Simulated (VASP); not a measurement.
# MoRu2 (P-6m2) in VASP: a series of runs, part 2 of 2

VASP 6.6.1.

## 4. Relaxation of cell and atoms, PBE

This run uses another cell than the first one, of 14.91 Å³/atom.

Input file INCAR:

```
PREC     = Accurate       # precision mode
ENCUT    = 600            # plane-wave cutoff, eV
EDIFF    = 1E-7           # SCF threshold, eV
ISMEAR   = 0              # smearing method
SIGMA    = 0.1            # smearing width, eV
LREAL    = False          # projectors in reciprocal space
LASPH    = True           # aspherical terms in the spheres
NELM     = 80             # most SCF steps
ALGO     = Normal         # electronic algorithm
ISIF     = 3              # what is computed and relaxed
LWAVE    = False          # write WAVECAR
LCHARG   = False          # write CHGCAR
GGA      = PE             # functional
IBRION   = 2              # ionic algorithm
NSW      = 90             # ionic steps
EDIFFG   = -0.04          # ionic threshold
```

Input file KPOINTS:

```
Automatic mesh
0
Gamma
  6 6 2
```

Input file POSCAR:

```
MoRu2
1.0
    3.1087192700      0.0000000000      0.0000000000
   -1.5543596400      2.6922298600      0.0000000000
    0.0000000000      0.0000000000     10.6892694800
Mo Ru
2 4
Direct
    0.3333333300      0.6666666700      0.8333333300
    0.3333333300      0.6666666700      0.1666666700
    0.3333333300      0.6666666700      0.5000000000
    0.6666666700      0.3333333300      0.0000000000
    0.6666666700      0.3333333300      0.3333333300
    0.6666666700      0.3333333300      0.6666666700
```

Potentials or basis: VASP PAW PBE potentials, release 64 (Mo_sv, Ru_pv).

Command:

```console
$ cat potpaw_PBE.64/Mo_sv/POTCAR potpaw_PBE.64/Ru_pv/POTCAR > POTCAR
$ mpirun -np 1 vasp_std > vasp.out
```

OUTCAR:

```text
PREC = Accurate
   ENCUT = 600
   EDIFF = 1E-7
   ISMEAR = 0
   LREAL = False
   LASPH = True
   NELM = 80
   ISIF = 3
   GGA = PE
   IBRION = 2
   NSW = 90
   EDIFFG = -0.04

 ion  position               nearest neighbor table
   1  0.333  0.667  0.833-   6 2.53   6 2.53   6 2.53   4 2.53   4 2.53   4 2.53
   2  0.333  0.667  0.167-   5 2.53   5 2.53   5 2.53   4 2.53   4 2.53   4 2.53
   3  0.333  0.667  0.500-   5 2.53   6 2.53   5 2.53   6 2.53   5 2.53   6 2.53
   4  0.667  0.333  0.000-   1 2.53   2 2.53   1 2.53   2 2.53   1 2.53   2 2.53
   5  0.667  0.333  0.333-   2 2.53   2 2.53   2 2.53   3 2.53   3 2.53   3 2.53
   6  0.667  0.333  0.667-   1 2.53   1 2.53   1 2.53   3 2.53   3 2.53   3 2.53

  LATTYP: Found a hexagonal cell.
 ALAT       =     3.1087192700
 C/A-ratio  =     3.4384801430

  Lattice vectors:
[... 1041 lines left out ...]
  free  energy   TOTEN  =       -55.8160952088 eV

  energy  without entropy=      -55.7578161710  energy(sigma->0) =      -55.78695569

[... ionic steps 4 to 15 ...]

--------------------------------------- Ionic step       16  -------------------------------------------

 number of electron      84.0000008 magnetization

------------------------ aborting loop because EDIFF is reached ----------------------------------------
[... 75 lines left out ...]
--------------------------------------- Ionic step       18  -------------------------------------------

 number of electron      84.0000007 magnetization

 Free energy of the ion-electron system (eV)
  ---------------------------------------------------
  ext. energy  EPLUGINS =         0.00000000
  ---------------------------------------------------
  free energy    TOTEN  =       -58.43542160 eV

  energy without entropy =      -58.40977762  energy(sigma->0) =      -58.42259961

 E-fermi :  12.2411     XC(G=0): -13.7683

 val. band max:       12.2018387786   @ k =   0.3333  -0.0000   0.5000
 cond. band min:      12.2587668487   @ k =   0.3333   0.3333   0.5000
 fundamental gap:      0.0569280701
 Fermi energy:        12.2411348174

 k-point     1 :       0.0000    0.0000    0.0000
  band No.  band energies     occupation
      1     -48.5180      2.00000
      2     -48.5171      2.00000
      3     -30.9170      2.00000
      4     -30.4799      2.00000
      5     -30.3018      2.00000
      6     -30.2924      2.00000
[... 764 lines left out ...]
  FREE ENERGIE OF THE ION-ELECTRON SYSTEM (eV)
  ---------------------------------------------------
  free  energy   TOTEN  =       -58.4354215953 eV

  energy  without entropy=      -58.4097776240  energy(sigma->0) =      -58.42259961

 reached required accuracy - stopping structural energy minimisation
```

OSZICAR:

```text
N       E                     dE             d eps       ncg     rms          rms(c)
DAV:   1     0.118714360332E+04    0.11871E+04   -0.55898E+04  1400   0.204E+03
DAV:   2    -0.103567885949E+02   -0.11975E+04   -0.11726E+04  1494   0.615E+02
DAV:   3    -0.567125538070E+02   -0.46356E+02   -0.44853E+02  1796   0.120E+02
[... 329 lines left out ...]
DAV:   7    -0.584354282868E+02    0.50166E-04   -0.27840E-04  1654   0.131E-01    0.229E-02
DAV:   8    -0.584354219913E+02    0.62955E-05   -0.30092E-05  1674   0.385E-02    0.725E-03
DAV:   9    -0.584354217965E+02    0.19478E-06   -0.41574E-06  1722   0.110E-02    0.348E-03
DAV:  10    -0.584354215976E+02    0.19892E-06   -0.21221E-07  1036   0.258E-03    0.138E-03
DAV:  11    -0.584354215953E+02    0.22974E-08   -0.92413E-08   786   0.172E-03
  18 F= -.58435422E+02 E0= -.58422600E+02  d E =-.422803E-03
```

CONTCAR:

```text
MoRu2
   1.00000000000000
     2.7488885349161039    0.0000000006492092   -0.0000000000000000
    -1.3744442713170759    2.3806073023894223    0.0000000000000000
     0.0000000000000000   -0.0000000000000000   13.2436334237327369
  Mo              Ru
     2     4
Direct
     0.3333333300000021    0.6666666699999979    0.8299599603722564
     0.3333333300000021    0.6666666699999979    0.1700400396277438
     0.3333333300000021    0.6666666699999979    0.5000000000000000
     0.6666666699999979    0.3333333300000021    0.0000000000000000
     0.6666666699999979    0.3333333300000021    0.3368855468659102
     0.6666666699999979    0.3333333300000021    0.6631144531340898

  0.00000000E+00  0.00000000E+00  0.00000000E+00
  0.00000000E+00  0.00000000E+00  0.00000000E+00
  0.00000000E+00  0.00000000E+00  0.00000000E+00
  0.00000000E+00  0.00000000E+00  0.00000000E+00
  0.00000000E+00  0.00000000E+00  0.00000000E+00
  0.00000000E+00  0.00000000E+00  0.00000000E+00
```

Run time: 18 min. Hardware: 1 thread of Intel Xeon 6975P-C (Granite Rapids), shared host; peak memory 0.31 GiB.

Results:

```
Free energy                           : -58.4354 eV
Relaxed volume                        : 14.44 Å³/atom
Relaxed cell                          : a = 2.749 Å, b = 2.749 Å, c = 13.244 Å, α = 90.00°, β = 90.00°, γ = 120.00°
Space group after relaxing (to 0.1 Å) : P-6m2 (No. 187)
Pressure after relaxing               : -0.1 GPa
Largest force after relaxing          : 0.014 eV/Å
Band gap on the k mesh                : zero (bands 42 and 43 overlap by 2.41 eV)
```

Forces in eV/Å, atoms in the order of the input:
```
Mo   0.000  0.000  0.014
Mo   0.000  0.000 -0.014
Ru   0.000  0.000  0.000
Ru   0.000  0.000  0.000
Ru   0.000  0.000 -0.001
Ru   0.000  0.000  0.001
```

Stress tensor (GPa, compression positive):
```
-0.14  0.00  0.00
 0.00 -0.14  0.00
 0.00  0.00  0.02
```

Final structure:
```xyz
6
Lattice="2.7489 0.0000 0.0000 -1.3744 2.3806 0.0000 0.0000 0.0000 13.2436" Properties=species:S:1:pos:R:3 pbc="T T T"
Mo    0.0000    1.5871   10.9917
Mo    0.0000    1.5871    2.2519
Ru    0.0000    1.5871    6.6218
Ru    1.3744    0.7935    0.0000
Ru    1.3744    0.7935    4.4616
Ru    1.3744    0.7935    8.7820
```

Caveat: the k points lie up to 0.44 Å⁻¹ apart in the final cell, too coarse for converged energies and pressures of a metal; a cell axis changed by over 15 % at a fixed basis, so the end point is rough.

## 5. Overview

```csv
task,cell,cutoff (eV),gap on the mesh (eV),pressure (GPa),largest force (eV/Å)
single point,"a = 2.747, b = 2.747, c = 13.252 Å, angles 90.0, 90.0, 120.0°, 6 atoms, atomic positions A",520,none,0.1,0.03
single point,"a = 3.109, b = 3.109, c = 10.689 Å, angles 90.0, 90.0, 120.0°, 6 atoms, atomic positions B",520,none,12.7,0.53
relaxation of cell and atoms,"relaxed from a = 3.109, b = 3.109, c = 10.689 Å, angles 90.0, 90.0, 120.0°, 6 atoms, atomic positions B",600,none,-0.1,0.01
```

Alike in all rows: level PBE; potentials or basis VASP PAW PBE potentials, release 64 (Mo_sv, Ru_pv); no spin polarisation; k mesh 6 × 6 × 2; smearing gaussian 0.1 eV.

Caveats: all runs use coarse meshes; a cell axis changed by over 15 % at a fixed basis, so the end point is rough (at least some runs).

Total energies depend on the potentials used, so only differences within one code and one set of settings carry meaning.

The gap in the log of VASP goes by the Fermi energy; the results here count the filled bands.